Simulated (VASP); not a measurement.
# MnCoSnH (P4/nmm) in VASP: settings compared

The runs below take MnCoSnH through single point, with PBE+D3(BJ), PBE.

All numbers are computed with VASP 6.6.1; they aren't measurements. Logs are shortened: lines on timing, memory, paths and dates and some standing lists are left out, and cuts for length are marked.

### 1 The cell of the first run

Symmetry: P4/nmm, No. 129, tetragonal system. The conventional cell has a = 3.781 Å, b = 3.781 Å, c = 7.240 Å, α = 90.00°, β = 90.00°, γ = 90.00°. Mn (site symmetry 4mm) has 4 H at 2.26 Å and 4 Sn at 2.93 Å and 4 Co at 3.04 Å within 3.1 Å. Within 3.1 Å of H (site symmetry -4m2) lie 4 Mn at 2.26 Å and 4 H at 2.67 Å and 4 Sn at 3.08 Å. Within 3.1 Å of Sn (site symmetry 4mm) lie 4 Co at 2.23 Å and 4 Mn at 2.93 Å and 4 H at 3.08 Å. Co (site symmetry -4m2) has 4 Sn at 2.23 Å and 4 Co at 2.67 Å and 4 Mn at 3.04 Å within 3.1 Å.

### 2 Single point, PBE+D3(BJ)

The input, INCAR:

```
PREC     = Accurate       # precision mode
ENCUT    = 520            # plane-wave cutoff, eV
EDIFF    = 1E-6           # SCF threshold, eV
ISMEAR   = 0              # smearing method
SIGMA    = 0.025          # smearing width, eV
LREAL    = False          # projectors in reciprocal space
LASPH    = True           # aspherical terms in the spheres
NELM     = 60             # most SCF steps
ALGO     = Normal         # electronic algorithm
ISIF     = 2              # what is computed and relaxed
LWAVE    = False          # write WAVECAR
LCHARG   = False          # write CHGCAR
GGA      = PE             # functional
IVDW     = 12             # dispersion correction
NBANDS   = 47             # bands
```

The input, KPOINTS:

```
Automatic mesh
0
Gamma
  5 5 3
```

The input, POSCAR:

```
MnCoSnH
1.0
    3.7812250000      0.0000000000      0.0000000000
    0.0000000000      3.7812250000      0.0000000000
    0.0000000000      0.0000000000      7.2395490000
Mn H Sn Co
2 2 2 2
Direct
    0.2500000000      0.2500000000      0.6709000000
    0.7500000000      0.7500000000      0.3291000000
    0.2500000000      0.7500000000      0.5000000000
    0.7500000000      0.2500000000      0.5000000000
    0.2500000000      0.2500000000      0.1643000000
    0.7500000000      0.7500000000      0.8357000000
    0.7500000000      0.2500000000      0.0000000000
    0.2500000000      0.7500000000      0.0000000000
```

Potentials or basis: VASP PAW PBE potentials, release 64 (Mn_pv, H, Sn_d, Co).

On the command line:

```sh
$ cat potpaw_PBE.64/Mn_pv/POTCAR potpaw_PBE.64/H/POTCAR potpaw_PBE.64/Sn_d/POTCAR potpaw_PBE.64/Co/POTCAR > POTCAR
$ mpirun -np 1 vasp_std > vasp.out
```

OUTCAR:

```text
PREC = Accurate
   ENCUT = 520
   EDIFF = 1E-6
   ISMEAR = 0
   LREAL = False
   LASPH = True
   NELM = 60
   ISIF = 2
   GGA = PE
   IVDW = 12
 IVDW          = 12

 ion  position               nearest neighbor table
   1  0.250  0.250  0.671-   6 2.93   6 2.93   6 2.93   6 2.93   8 3.04   8 3.04   7 3.04   7 3.04

   2  0.750  0.750  0.329-   5 2.93   5 2.93   5 2.93   5 2.93   7 3.04   8 3.04   8 3.04   7 3.04

   3  0.250  0.750  0.500-
   4  0.750  0.250  0.500-
   5  0.250  0.250  0.164-   7 2.23   8 2.23   8 2.23   7 2.23   2 2.93   2 2.93   2 2.93   2 2.93
                             6 3.58   6 3.58   6 3.58   6 3.58
   6  0.750  0.750  0.836-   7 2.23   8 2.23   7 2.23   8 2.23   1 2.93   1 2.93   1 2.93   1 2.93
                             5 3.58   5 3.58   5 3.58   5 3.58
   7  0.750  0.250  0.000-   5 2.23   6 2.23   6 2.23   5 2.23   8 2.67   8 2.67   8 2.67   8 2.67
                             1 3.04   2 3.04   2 3.04   1 3.04
   8  0.250  0.750  0.000-   5 2.23   6 2.23   5 2.23   6 2.23   7 2.67   7 2.67   7 2.67   7 2.67
                             2 3.04   1 3.04   2 3.04   1 3.04

  LATTYP: Found a simple tetragonal cell.
 ALAT       =     3.7812250000
 C/A-ratio  =     1.9146041296

  Lattice vectors:

 A1 = (   3.7812250000,   0.0000000000,   0.0000000000)
 A2 = (   0.0000000000,   3.7812250000,   0.0000000000)
 A3 = (   0.0000000000,   0.0000000000,   7.2395490000)

Analysis of symmetry for initial positions (statically):
=====================================================================
 Subroutine PRICEL returns:
 Original cell was already a primitive cell.

 Routine SETGRP: Setting up the symmetry group for a
 simple tetragonal supercell.

 Subroutine GETGRP returns: Found 16 space group operations
 (whereof  4 operations were pure point group operations)
 out of a pool of 16 trial point group operations.

The static configuration has the point symmetry C_2h.
 The point group associated with its full space group is D_4h.

Analysis of symmetry for dynamics (positions and initial velocities):
=====================================================================
 Subroutine PRICEL returns:
 Original cell was already a primitive cell.

 Routine SETGRP: Setting up the symmetry group for a
 simple tetragonal supercell.

 Subroutine GETGRP returns: Found 16 space group operations
 (whereof  4 operations were pure point group operations)
 out of a pool of 16 trial point group operations.

The dynamic configuration has the point symmetry C_2h.
 The point group associated with its full space group is D_4h.

 Subroutine INISYM returns: Found 16 space group operations
[... 102 lines left out ...]
   ISIF   =      2    stress and relaxation
   ISYM   =      2    0-nonsym 1-usesym 2-fastsym
   POTIM  = 0.5000    time-step for ionic-motion
   TEBEG  =    0.0;   TEEND  =   0.0 temperature during run
   PSTRESS=    0.0 pullay stress
   NELECT =      74.0000    total number of electrons
   NUPDOWN=      -1.0000    fix difference up-down
   EMIN   =  10.00;   EMAX   =-10.00  energy-range for DOS
   EFERMI =   0.00;   METHOD = LEGACY
   ISMEAR =     0;   SIGMA  =   0.03  broadening in eV -4-tet -1-fermi 0-gaus
   EFERMI_NEDOS =   21; number of points for ismear=-14 and -15
   IALGO  =     38    algorithm
   IMIX   =      4    mixing-type and parameters
     AMIX     =   0.40;   BMIX     =  1.00
     AMIX_MAG =   1.60;   BMIX_MAG =  1.00
  volume/ion in A,a.u.               =      12.94        87.31
  Fermi-wavevector in a.u.,A,eV,Ry     =   1.463839  2.766254 29.154886  2.142824
  Thomas-Fermi vector in A             =   2.579886
   LORBIT       =      0    0 simple, 1 ext, 2 COOP (PROOUT), +10 PAW based schemes
   GGA     = PE    functional components
   LHFCALC =     F    Hartree Fock is set to
   AEXX    =    0.0000 exact exchange contribution
   IVDW    =    12    specifies the selected vdW correction
   LEPSILON=     F    determine dielectric tensor
   LRPA    =     F    only Hartree local field effects (RPA)
 non-spin polarized calculation
 Gauss-broadening in eV      SIGMA  =   0.03
  energy-cutoff  :      520.00
  volume of cell :      103.51
 maximum number of plane-waves:      2806
   NGX = 15   NGY = 15   NGZ = 27

 number of electron      74.0000014 magnetization

 Free energy of the ion-electron system (eV)
  ---------------------------------------------------
  ext. energy  EPLUGINS =         0.00000000
  ---------------------------------------------------
  free energy    TOTEN  =       -37.45295173 eV

  energy without entropy =      -37.44061676  energy(sigma->0) =      -37.44678425

 E-fermi :   8.4344     XC(G=0): -11.7386

 val. band max:        8.4336634801   @ k =   0.4000   0.2000   0.3333
 cond. band min:       8.4363127497   @ k =   0.4000   0.0000   0.3333
 fundamental gap:      0.0026492697
 Fermi energy:         8.4344362279

 k-point     1 :       0.0000    0.0000    0.0000
  band No.  band energies     occupation
      1     -39.2589      2.00000
      2     -39.2545      2.00000
      3     -39.2424      2.00000
      4     -39.2424      2.00000
      5     -39.2402      2.00000
      6     -39.2402      2.00000
[... 589 lines left out ...]
     46      11.1629      0.00000
     47      11.6305      0.00000

------------------------ aborting loop because EDIFF is reached ----------------------------------------

 Edisp (eV)   -3.13459

 E8    (eV) :    -1.3705

  FORCE on cell =-STRESS in cart. coord.  units (eV):
  Direction    XX          YY          ZZ          XY          YZ          ZX
  --------------------------------------------------------------------------------------
  -------------------------------------------------------------------------------------
  Total       7.82514     7.82514     2.43726     0.00000     0.00000    -0.00000
  in kB     121.12292   121.12292    37.72560     0.00000     0.00000    -0.00000
  external pressure =       93.32 kB  Pullay stress =        0.00 kB

 VOLUME and BASIS-vectors are now :
 -----------------------------------------------------------------------------
  energy-cutoff  :      520.00
  volume of cell :      103.51
      direct lattice vectors                 reciprocal lattice vectors
     3.781225000  0.000000000  0.000000000     0.264464558  0.000000000  0.000000000
     0.000000000  3.781225000  0.000000000     0.000000000  0.264464558  0.000000000
     0.000000000  0.000000000  7.239549000     0.000000000  0.000000000  0.138130151

 POSITION                                       TOTAL-FORCE (eV/Angst)
 -----------------------------------------------------------------------------------
      0.94531      0.94531      4.85701        -0.000000      0.000000     -0.678077
      2.83592      2.83592      2.38254        -0.000000      0.000000      0.678077
      0.94531      2.83592      3.61977         0.000000     -0.000000      0.000000
      2.83592      0.94531      3.61977         0.000000     -0.000000      0.000000
      0.94531      0.94531      1.18946        -0.000000      0.000000      7.880166
      2.83592      2.83592      6.05009         0.000000     -0.000000     -7.880166
      2.83592      0.94531      0.00000        -0.000000      0.000000      0.000000
      0.94531      2.83592      0.00000        -0.000000     -0.000000      0.000000
 -----------------------------------------------------------------------------------
    total drift:                                0.000000      0.000000     -0.000000

  FREE ENERGIE OF THE ION-ELECTRON SYSTEM (eV)
  ---------------------------------------------------
  free  energy   TOTEN  =       -40.5875415659 eV

  energy  without entropy=      -40.5752066008  energy(sigma->0) =      -40.58137408
```

OSZICAR:

```text
N       E                     dE             d eps       ncg     rms          rms(c)
DAV:   1     0.840020728481E+03    0.84002E+03   -0.37282E+04  1135   0.239E+03
DAV:   2     0.724682486116E+02   -0.76755E+03   -0.74737E+03  1128   0.649E+02
DAV:   3    -0.412617840071E+02   -0.11373E+03   -0.11010E+03  1170   0.228E+02
DAV:   4    -0.474550097374E+02   -0.61932E+01   -0.61095E+01  1355   0.558E+01
[... 13 lines left out ...]
DAV:  18    -0.374531611303E+02    0.15656E-03   -0.17677E-04  1342   0.733E-02    0.211E-01
DAV:  19    -0.374529726560E+02    0.18847E-03   -0.38857E-04  1611   0.123E-01    0.672E-02
DAV:  20    -0.374529659410E+02    0.67149E-05   -0.25628E-05  1093   0.298E-02    0.530E-02
DAV:  21    -0.374529516275E+02    0.14314E-04   -0.40526E-05  1227   0.355E-02    0.104E-02
DAV:  22    -0.374529517289E+02   -0.10144E-06   -0.32822E-06   950   0.101E-02
   1 F= -.40587542E+02 E0= -.40581374E+02  d E =-.123350E-01
```

Run time: 80 s. Hardware: 1 thread of Intel Xeon Platinum 8375C at 2.90GHz (Ice Lake), shared host; peak memory 0.23 GiB.

Results:

```
Free energy                : -40.5875 eV
Pressure                   : 9.3 GPa
Largest force              : 7.880 eV/Å
Band gap on the k mesh     : zero (bands 37 and 38 overlap by 0.21 eV)
Dispersion energy per atom : -0.392 eV
```

Forces in eV/Å, atoms in the order of the input:
```
Mn   0.000  0.000 -0.678
Mn   0.000  0.000  0.678
H    0.000  0.000  0.000
H    0.000  0.000  0.000
Sn   0.000  0.000  7.880
Sn   0.000  0.000 -7.880
Co   0.000  0.000  0.000
Co   0.000  0.000  0.000
```

Caveat: three body term missing; the cell stands under pressure; spin-orbit coupling is left out, which moves the levels of the heavy elements; the run has no spin polarisation; forces of over 1 eV/Å act on the atoms, so gaps and moduli don't describe the material at rest. Spin polarisation is off, so any magnetic state and its effect on volume and gap are missing.

### 3 Single point, PBE

The input, INCAR:

```
ALGO = Normal
EDIFF = 1E-6
ENCUT = 520
GGA = PE
ISIF = 2
ISMEAR = -1
ISYM = 0
LASPH = T
LCHARG = T
LELF = T
LREAL = F
LVHAR = T
LWAVE = F
NBANDS = 47
NELM = 80
PREC = Accurate
SIGMA = 0.0171
```

The input, KPOINTS:

```
k-points
0
Gamma
  5 5 3
```

POSCAR is that of step 2.

Potentials or basis: VASP PAW PBE potentials, release 64 (Mn_pv, H, Sn_d, Co).

On the command line:

```sh
$ cat potpaw_PBE.64/Mn_pv/POTCAR potpaw_PBE.64/H/POTCAR potpaw_PBE.64/Sn_d/POTCAR potpaw_PBE.64/Co/POTCAR > POTCAR
$ mpirun -np 1 vasp_std > vasp.out
```

Run time: 4.5 min. Hardware: 1 thread of Intel Xeon Platinum 8375C at 2.90GHz (Ice Lake), shared host; peak memory 0.3 GiB.

It converged, with:

```
Free energy            : -37.4633 eV
Pressure               : 13.9 GPa
Largest force          : 7.868 eV/Å
Band gap on the k mesh : zero (bands 37 and 38 overlap by 0.21 eV)
```

Forces on the atoms (eV/Å):
```
Mn   0.000  0.000 -0.748
Mn   0.000  0.000  0.748
H    0.000  0.000  0.000
H    0.000  0.000  0.000
Sn   0.000  0.000  7.868
Sn   0.000  0.000 -7.868
Co   0.000  0.000  0.000
Co   0.000  0.000  0.000
```

Stress tensor (GPa, compression positive):
```
16.74  0.00  0.00
 0.00 16.74  0.00
 0.00  0.00  8.31
```

Levels at points of the mesh, in eV from the Fermi level:
| k point | band 35 | band 36 | band 37 | band 38 | band 39 | band 40 |
| --- | --- | --- | --- | --- | --- | --- |
| (0.00, 0.00, 0.00) | -0.29 | -0.14 | 0.08 | 0.08 | 0.13 | 0.58 |

Caveat: the cell stands under pressure; spin-orbit coupling is left out, which moves the levels of the heavy elements; the run has no spin polarisation; forces of over 1 eV/Å act on the atoms, so gaps and moduli don't describe the material at rest.
